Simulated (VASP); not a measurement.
# KBr (Fm-3m) in VASP: notebook

Aim: see how the results for KBr move with the level of theory and the settings. Levels: RPBE, LDA, PBE, PBEsol. Tasks: equation of state, elastic constants, vibrations by perturbation theory.

Everything below comes from runs of VASP 6.6.1. Logs are shortened: lines on timing, memory, paths and dates and some standing lists are left out, and cuts for length are marked.

## 1. The cell of the first run

Symmetry: Fm-3m, No. 225, cubic system. Conventional cell: a = 6.600 Å, b = 6.600 Å, c = 6.600 Å, α = 90.00°, β = 90.00°, γ = 90.00°. Br (site symmetry m-3m) has 6 K at 3.30 Å within 4.3 Å. Within 4.3 Å of K (site symmetry m-3m) lie 6 Br at 3.30 Å.

## 2. Equation of state, RPBE

File POSCAR.step1:

```
KBr
1.0
    0.0000000000      3.1978719575      3.1978719575
    3.1978719575      0.0000000000      3.1978719575
    3.1978719575      3.1978719575      0.0000000000
Br K
1 1
Direct
    0.5000000000      0.5000000000      0.5000000000
    0.0000000000      0.0000000000      0.0000000000
```

File POSCAR.step2:

```
KBr
1.0
    0.0000000000      3.2326341588      3.2326341588
    3.2326341588      0.0000000000      3.2326341588
    3.2326341588      3.2326341588      0.0000000000
Br K
1 1
Direct
    0.5000000000      0.5000000000      0.5000000000
    0.0000000000      0.0000000000      0.0000000000
```

File POSCAR.step3:

```
KBr
1.0
    0.0000000000      3.2666643875      3.2666643875
    3.2666643875      0.0000000000      3.2666643875
    3.2666643875      3.2666643875      0.0000000000
Br K
1 1
Direct
    0.5000000000      0.5000000000      0.5000000000
    0.0000000000      0.0000000000      0.0000000000
```

File POSCAR.step4:

```
KBr
1.0
    0.0000000000      3.3000000000      3.3000000000
    3.3000000000      0.0000000000      3.3000000000
    3.3000000000      3.3000000000      0.0000000000
Br K
1 1
Direct
    0.5000000000      0.5000000000      0.5000000000
    0.0000000000      0.0000000000      0.0000000000
```

File POSCAR.step5:

```
KBr
1.0
    0.0000000000      3.3326753924      3.3326753924
    3.3326753924      0.0000000000      3.3326753924
    3.3326753924      3.3326753924      0.0000000000
Br K
1 1
Direct
    0.5000000000      0.5000000000      0.5000000000
    0.0000000000      0.0000000000      0.0000000000
```

File POSCAR.step6:

```
KBr
1.0
    0.0000000000      3.3647223140      3.3647223140
    3.3647223140      0.0000000000      3.3647223140
    3.3647223140      3.3647223140      0.0000000000
Br K
1 1
Direct
    0.5000000000      0.5000000000      0.5000000000
    0.0000000000      0.0000000000      0.0000000000
```

File POSCAR.step7:

```
KBr
1.0
    0.0000000000      3.3961701397      3.3961701397
    3.3961701397      0.0000000000      3.3961701397
    3.3961701397      3.3961701397      0.0000000000
Br K
1 1
Direct
    0.5000000000      0.5000000000      0.5000000000
    0.0000000000      0.0000000000      0.0000000000
```

File INCAR:

```
SYSTEM = KBr
GGA = RP
ISMEAR = 0
SIGMA = 0.03
LWAVE = .False.
LCHARG = .False.
ISIF = 2
NSW = 0
ENCUT = 450
PREC = Accurate
LASPH = .True.
LREAL = .False.
ALGO = Normal
EDIFF = 1E-7
NELM = 120
GGA_COMPAT = .False.
EFERMI = MIDGAP
```

File KPOINTS:

```
k-points
0
Gamma
  6 6 6
```

Potentials or basis: VASP PAW PBE potentials, release 64 (Br_GW, K_sv_GW).

Launch:

```console
cat potpaw_PBE.64/Br_GW/POTCAR potpaw_PBE.64/K_sv_GW/POTCAR > POTCAR
cp POSCAR.step1 POSCAR
mpirun -np 1 vasp_std > vasp.out
cp POSCAR.step2 POSCAR
mpirun -np 1 vasp_std > vasp.out
cp POSCAR.step3 POSCAR
mpirun -np 1 vasp_std > vasp.out
cp POSCAR.step4 POSCAR
mpirun -np 1 vasp_std > vasp.out
cp POSCAR.step5 POSCAR
mpirun -np 1 vasp_std > vasp.out
cp POSCAR.step6 POSCAR
mpirun -np 1 vasp_std > vasp.out
cp POSCAR.step7 POSCAR
mpirun -np 1 vasp_std > vasp.out
```

OUTCAR:

```text
SYSTEM = KBr
   GGA = RP
   ISMEAR = 0
   ISIF = 2
   NSW = 0
   ENCUT = 450
   PREC = Accurate
   LASPH = .True.
   LREAL = .False.
   EDIFF = 1E-7
   NELM = 120
   EFERMI = MIDGAP

 Found     16 irreducible k-points:

 Following reciprocal coordinates:
            Coordinates               Weight
  0.000000  0.000000  0.000000      1.000000
  0.166667  0.000000  0.000000      8.000000
  0.333333  0.000000  0.000000      8.000000
  0.500000  0.000000  0.000000      4.000000
  0.166667  0.166667  0.000000      6.000000
  0.333333  0.166667  0.000000     24.000000
   k-points           NKPTS =     16   k-points in BZ     NKDIM =     16   number of bands    NBANDS=     12
   number of dos      NEDOS =    301   number of ions     NIONS =      2
   total plane-waves  NPLWV =  46656
   dimension x,y,z NGX =    36 NGY =   36 NGZ =   36
   dimension x,y,z NGXF=    72 NGYF=   72 NGZF=   72
   ions per type =               1   1
   NGX,Y,Z   is equivalent  to a cutoff of  12.46, 12.46, 12.46 a.u.
   NGXF,Y,Z  is equivalent  to a cutoff of  24.92, 24.92, 24.92 a.u.
 SYSTEM =  KBr
   PREC   = accura    normal or accurate (medium, high low for compatibility)
   ISTART =      0    job   : 0-new  1-cont  2-samecut
   ICHARG =      2    charge: 1-file 2-atom 10-const
   ISPIN  =      1    spin polarized calculation?
   LNONCOLLINEAR =      F non collinear calculations
   LSORBIT =      F    spin-orbit coupling
   LASPH  =      T    aspherical Exc in radial PAW
   ENCUT  =  450.0 eV  33.07 Ry    5.75 a.u.   8.31  8.31  8.31*2*pi/ulx,y,z
   NELM   =    120;   NELMIN=  2; NELMDL=  0     # of ELM steps
   EDIFF  = 0.1E-06   stopping-criterion for ELM
   LREAL  =      F    real-space projection
   EDIFFG = 0.1E-05   stopping-criterion for IOM
   NSW    =      0    number of steps for IOM
   IBRION =     -1    ionic relax: 0-MD 1-quasi-New 2-CG
   NFREE  =      0    steps in history (QN), initial steepest desc. (CG)
   ISIF   =      2    stress and relaxation
   ISYM   =      2    0-nonsym 1-usesym 2-fastsym
   POTIM  = 0.5000    time-step for ionic-motion
   TEBEG  =    0.0;   TEEND  =   0.0 temperature during run

   SCALEE = 1.0000    scale energy and forces
   PSTRESS=    0.0 pullay stress
   NELECT =      16.0000    total number of electrons
   NUPDOWN=      -1.0000    fix difference up-down
   EMIN   =  10.00;   EMAX   =-10.00  energy-range for DOS
   EFERMI =   0.00;   METHOD = MIDGAP
   ISMEAR =     0;   SIGMA  =   0.03  broadening in eV -4-tet -1-fermi 0-gaus
   EFERMI_NEDOS =   21; number of points for ismear=-14 and -15
   IALGO  =     38    algorithm
   IMIX   =      4    mixing-type and parameters
     AMIX     =   0.40;   BMIX     =  1.00
     AMIX_MAG =   1.60;   BMIX_MAG =  1.00
  volume/ion in A,a.u.               =      39.17       264.34
  Fermi-wavevector in a.u.,A,eV,Ry     =   0.964085  1.821857 12.646073  0.929460
  Thomas-Fermi vector in A             =   2.093686
   LORBIT       =      0    0 simple, 1 ext, 2 COOP (PROOUT), +10 PAW based schemes
   GGA     = RP    functional components
   LHFCALC =     F    Hartree Fock is set to
   AEXX    =    0.0000 exact exchange contribution
   IVDW    =     0    specifies the selected vdW correction
   LEPSILON=     F    determine dielectric tensor
   LRPA    =     F    only Hartree local field effects (RPA)

   CSHIFT  =0.1000    complex shift for real part using Kramers Kronig

   OMEGAMAX=  -1.0    maximum frequency
 non-spin polarized calculation
 Gauss-broadening in eV      SIGMA  =   0.03
  energy-cutoff  :      450.00
  volume of cell :       78.34
 maximum number of plane-waves:      1724
 NGX is ok and might be reduce to    36
   NGX = 17   NGY = 17   NGZ = 17

 number of electron      16.0000002 magnetization

 Free energy of the ion-electron system (eV)
  ---------------------------------------------------
  ext. energy  EPLUGINS =         0.00000000
  ---------------------------------------------------
  free energy    TOTEN  =        -8.37159036 eV

  energy without entropy =       -8.37159036  energy(sigma->0) =       -8.37159036

 E-fermi :   1.3871     XC(G=0):  -6.6876

 val. band max:       -0.8789518420   @ k =   0.0000   0.0000   0.0000
 cond. band min:       3.6531406240   @ k =   0.0000   0.0000   0.0000
 fundamental gap:      4.5320924660
 Fermi energy:         1.3870943910

 k-point     1 :       0.0000    0.0000    0.0000
  band No.  band energies     occupation
      1     -28.9663      2.00000
      2     -13.0302      2.00000
      3     -12.3916      2.00000
      4     -12.3916      2.00000
      5     -12.3916      2.00000
      6      -0.8790      2.00000
      7      -0.8790      2.00000
      8      -0.8790      2.00000
      9       3.6531      0.00000
     10       6.8742      0.00000
     11       6.8742      0.00000
     12       6.8742      0.00000

 k-point     2 :       0.1667    0.0000    0.0000
  band No.  band energies     occupation
      1     -28.9655      2.00000
      2     -13.0866      2.00000
      3     -12.3927      2.00000
      4     -12.3927      2.00000
      5     -12.3222      2.00000
      6      -1.1712      2.00000
      7      -0.9469      2.00000
      8      -0.9469      2.00000
      9       4.2394      0.00000
     10       6.7462      0.00000
     11       7.1660      0.00000
     12       7.1660      0.00000

 k-point     3 :       0.3333    0.0000    0.0000
  band No.  band energies     occupation
      1     -28.9639      2.00000
      2     -13.1761      2.00000
      3     -12.3947      2.00000
      4     -12.3947      2.00000
      5     -12.2060      2.00000
      6      -1.6436      2.00000
      7      -1.0761      2.00000
      8      -1.0761      2.00000
      9       5.3416      0.00000
     10       6.8805      0.00000
     11       7.9423      0.00000
     12       7.9423      0.00000

 k-point     4 :       0.5000    0.0000    0.0000
  band No.  band energies     occupation
      1     -28.9631      2.00000
      2     -13.2138      2.00000
      3     -12.3957      2.00000
      4     -12.3957      2.00000
      5     -12.1550      2.00000
      6      -1.8446      2.00000
      7      -1.1377      2.00000
      8      -1.1377      2.00000
      9       5.8088      0.00000
     10       7.2738      0.00000
     11       8.7612      0.00000
     12       8.7615      0.00000

 k-point     5 :       0.1667    0.1667    0.0000
  band No.  band energies     occupation
      1     -28.9653      2.00000
      2     -13.0827      2.00000
      3     -12.3976      2.00000
      4     -12.3976      2.00000
      5     -12.3183      2.00000
      6      -1.2371      2.00000
      7      -0.9509      2.00000
      8      -0.9509      2.00000
      9       4.3729      0.00000
     10       6.3272      0.00000
     11       7.4765      0.00000
     12       7.4765      0.00000

 k-point     6 :       0.3333    0.1667    0.0000
  band No.  band energies     occupation
      1     -28.9639      2.00000
      2     -13.1242      2.00000
      3     -12.4015      2.00000
      4     -12.4004      2.00000
      5     -12.2627      2.00000
      6      -1.5253      2.00000
      7      -1.0834      2.00000
      8      -1.0464      2.00000
      9       5.2770      0.00000
     10       6.2108      0.00000
     11       8.0848      0.00000
     12       8.1175      0.00000

 [... further k-points ...]
[... 5 lines left out ...]
  --------------------------------------------------------------------------------------
  -------------------------------------------------------------------------------------
  Total        0.2859300      0.2859300      0.2859300      0.0000000      0.0000000      0.0000000
  in kB        5.8475239      5.8475239      5.8475239      0.0000000      0.0000000      0.0000000
  external PRESSURE =       5.8475239 kB  Pullay stress =       0.0000000 kB

 VOLUME and BASIS-vectors are now :
 -----------------------------------------------------------------------------
  energy-cutoff  :      450.00
  volume of cell :       78.34
      direct lattice vectors                 reciprocal lattice vectors
     0.000000000  3.396170140  3.396170140    -0.147224662  0.147224662  0.147224662
     3.396170140  0.000000000  3.396170140     0.147224662 -0.147224662  0.147224662
     3.396170140  3.396170140  0.000000000     0.147224662  0.147224662 -0.147224662

 POSITION                                       TOTAL-FORCE (eV/Angst)
 -----------------------------------------------------------------------------------
      3.39617      3.39617      3.39617         0.000000      0.000000      0.000000
      0.00000      0.00000      0.00000        -0.000000     -0.000000     -0.000000
 -----------------------------------------------------------------------------------
    total drift:                                0.000000      0.000000      0.000000

  FREE ENERGIE OF THE ION-ELECTRON SYSTEM (eV)
  ---------------------------------------------------
  free  energy   TOTEN  =        -8.3715903584 eV

  energy  without entropy=       -8.3715903584  energy(sigma->0) =       -8.37159036
```

It took 2.1 min on 1 thread of Intel Xeon Platinum 8175M at 2.50GHz (Skylake/Cascade Lake), shared host; peak memory 0.2 GiB.

What came out:

| Quantity | Value |
| --- | --- |
| Equilibrium volume | 41.46 Å³/atom (rough: see the caveat) |
| Bulk modulus | 10.5 GPa (rough) |

Energy against volume, from the lowest point:
| volume (Å³/atom) | energy (meV/atom) |
| --- | --- |
| 32.703 | 90.01 |
| 33.781 | 63.86 |
| 34.859 | 43.13 |
| 35.937 | 26.95 |
| 37.015 | 14.74 |
| 38.093 | 5.90 |
| 39.171 | 0.00 |

Caveat: the minimum lies near or beyond the end of the volumes run; the PAW data sets were made with another functional, which shifts forces and pressure a little.

## 3. Elastic constants, LDA

File INCAR:

```
ALGO = Normal ; EDIFF = 1E-8
ENCUT = 600 ; GGA = CA
IBRION = 6 ; ISIF = 3
ISMEAR = -1 ; LASPH = T
LCHARG = F ; LREAL = F
LWAVE = F ; NBANDS = 15
NELM = 80 ; NFREE = 2
NSW = 1 ; POTIM = 0.015
PREC = Accurate ; SIGMA = 0.05
```

File KPOINTS:

```
k-points
0
Gamma
  5 5 5
```

File POSCAR:

```
KBr
1.0
    0.0000000000      3.3000000000      3.3000000000
    3.3000000000      0.0000000000      3.3000000000
    3.3000000000      3.3000000000      0.0000000000
Br K
1 1
Direct
    0.5000000000      0.5000000000      0.5000000000
    0.0000000000      0.0000000000      0.0000000000
```

Potentials or basis: VASP PAW LDA potentials, release 64 (Br, K_sv).

Launch:

```console
cat potpaw_LDA.64/Br/POTCAR potpaw_LDA.64/K_sv/POTCAR > POTCAR
mpirun -np 1 vasp_std > vasp.out
```

OUTCAR:

```text
EDIFF = 1E-8
   ENCUT = 600
   GGA = CA
   IBRION = 6
   ISIF = 3
   ISMEAR = -1
   LASPH = T
   LREAL = F
   NELM = 80
   NFREE = 2
   NSW = 1
   POTIM = 0.015
   PREC = Accurate

 ion  position               nearest neighbor table
   1  0.500  0.500  0.500-   2 3.30   2 3.30   2 3.30   2 3.30   2 3.30   2 3.30
   2  0.000  0.000  0.000-   1 3.30   1 3.30   1 3.30   1 3.30   1 3.30   1 3.30

  LATTYP: Found a face centered cubic cell.
 ALAT       =     6.6000000000

  Lattice vectors:

 A1 = (   0.0000000000,   3.3000000000,   3.3000000000)
 A2 = (   3.3000000000,   0.0000000000,   3.3000000000)
 A3 = (   3.3000000000,   3.3000000000,   0.0000000000)

[... 729 lines left out ...]
          X           Y           Z          XY          YZ          ZX
  --------------------------------------------------------------------------------
  x     0.00000     0.00000     0.00000     0.00000     0.00000     0.00000
  y     0.00000     0.00000     0.00000     0.00000     0.00000     0.00000
  z     0.00000     0.00000     0.00000     0.00000     0.00000     0.00000

 INTERNAL STRAIN TENSOR FOR ION    2 for displacements in x,y,z  (eV/Angst):
          X           Y           Z          XY          YZ          ZX
  --------------------------------------------------------------------------------
  x     0.00000     0.00000     0.00000     0.00000     0.00000     0.00000
  y     0.00000     0.00000     0.00000     0.00000     0.00000     0.00000
  z     0.00000     0.00000     0.00000     0.00000     0.00000     0.00000

 Eigenvectors and eigenvalues of the dynamical matrix
 ----------------------------------------------------

   1 f  =    3.025766 THz    19.011451 2PiTHz  100.928704 cm-1    12.513559 meV
             X         Y         Z           dx          dy          dz
      3.300000  3.300000  3.300000    -0.573077   -0.000000   -0.000000
      0.000000  0.000000  0.000000     0.819501    0.000000   -0.000000
[... 21 lines left out ...]
   6 f/i=    0.000423 THz     0.002659 2PiTHz    0.014119 cm-1     0.001750 meV
             X         Y         Z           dx          dy          dz
      3.300000  3.300000  3.300000    -0.001265    0.153979   -0.804904
      0.000000  0.000000  0.000000    -0.000885    0.107678   -0.562870

--------------------------------------------------------------------------------------------------------

 ELASTIC MODULI CONTR FROM IONIC RELAXATION (kBar)
 Direction    XX          YY          ZZ          XY          YZ          ZX
 --------------------------------------------------------------------------------
 XX           0.0000      0.0000      0.0000      0.0000      0.0000      0.0000
 YY           0.0000      0.0000      0.0000      0.0000      0.0000      0.0000
 ZZ           0.0000      0.0000      0.0000      0.0000      0.0000      0.0000
 XY           0.0000      0.0000      0.0000      0.0000      0.0000      0.0000
 YZ           0.0000      0.0000      0.0000      0.0000      0.0000      0.0000
 ZX           0.0000      0.0000      0.0000      0.0000      0.0000      0.0000
 --------------------------------------------------------------------------------

 TOTAL ELASTIC MODULI (kBar)
 Direction    XX          YY          ZZ          XY          YZ          ZX
 --------------------------------------------------------------------------------
 XX         302.4613     49.8992     49.8992      0.0000      0.0000      0.0000
 YY          49.8992    302.4613     49.8992      0.0000     -0.0000     -0.0000
 ZZ          49.8992     49.8992    302.4613      0.0000      0.0000      0.0000
 XY           0.0000      0.0000      0.0000     57.0514      0.0000     -0.0000
 YZ           0.0000     -0.0000      0.0000      0.0000     57.0514      0.0000
 ZX           0.0000     -0.0000      0.0000     -0.0000      0.0000     57.0514
 --------------------------------------------------------------------------------
```

OSZICAR:

```text
N       E                     dE             d eps       ncg     rms          rms(c)
DAV:   1     0.111964900260E+03    0.11196E+03   -0.72262E+03   300   0.105E+03
DAV:   2     0.340141181910E+00   -0.11162E+03   -0.10195E+03   384   0.259E+02
DAV:   3    -0.670022809153E+01   -0.70404E+01   -0.69972E+01   405   0.543E+01
[... 200 lines left out ...]
DAV:   4    -0.679728236843E+01    0.67175E-05   -0.25841E-05   736   0.461E-02    0.917E-03
DAV:   5    -0.679728297514E+01   -0.60671E-06   -0.46859E-06   673   0.168E-02    0.416E-03
DAV:   6    -0.679728285843E+01    0.11671E-06   -0.43906E-07   736   0.595E-03    0.162E-03
DAV:   7    -0.679728284487E+01    0.13560E-07   -0.12284E-07   708   0.317E-03    0.381E-04
DAV:   8    -0.679728284579E+01   -0.92359E-09   -0.18994E-08   603   0.100E-03
  17 F= -.67972828E+01 E0= -.67972828E+01  d E =-.836999E-10
```

Run time: 7.5 min. Hardware: 1 thread of Intel Xeon 8259CL, shared host; peak memory 0.26 GiB.

What came out:

| Property | Result |
| --- | --- |
| Elastic constants C11, C12, C44 | 29, 3, 6 GPa |
| Voigt bulk modulus | 12 GPa |
| Highest phonon frequency at Γ, LO-TO splitting left out | 101 cm⁻¹ |

Phonon frequencies in cm⁻¹ (negative: imaginary):
| q point | frequencies |
| --- | --- |
| (0.000, 0.000, 0.000) | 0 0 0 101 101 101 |

Elastic tensor in Voigt notation (GPa, in the Cartesian axes of the cell as first typed):
```
29  3  3  0  0  0
 3 29  3  0  0  0
 3  3 29  0  0  0
 0  0  0  6  0  0
 0  0  0  0  6  0
 0  0  0  0  0  6
```

Clamped-ion elastic tensor (GPa):
```
29  3  3  0  0  0
 3 29  3  0  0  0
 3  3 29  0  0  0
 0  0  0  6  0  0
 0  0  0  0  6  0
 0  0  0  0  0  6
```

Pressure term: the cell is under a tension of 1.6 GPa (a pressure of −1.6 GPa), the mean of the first three numbers on OUTCAR's first "in kB" line. That line isn't among those quoted here. With IBRION = 6, VASP's tables follow a convention in which the nine constants of the upper-left block (C11, C12, …, C33) lack the cell's pressure, while stability, moduli and sound speeds follow from the slopes of stress against strain, which include it. So 1.6 GPa was taken from those nine, and the others, such as C44, are unchanged. That makes C11 29 GPa in place of 30, and the Voigt bulk modulus 12 GPa in place of 13. The table in the OUTCAR excerpt is as VASP printed it.

Caveat: the cell is under stress, which shifts elastic constants.

(Continued in part 2 of 2.)
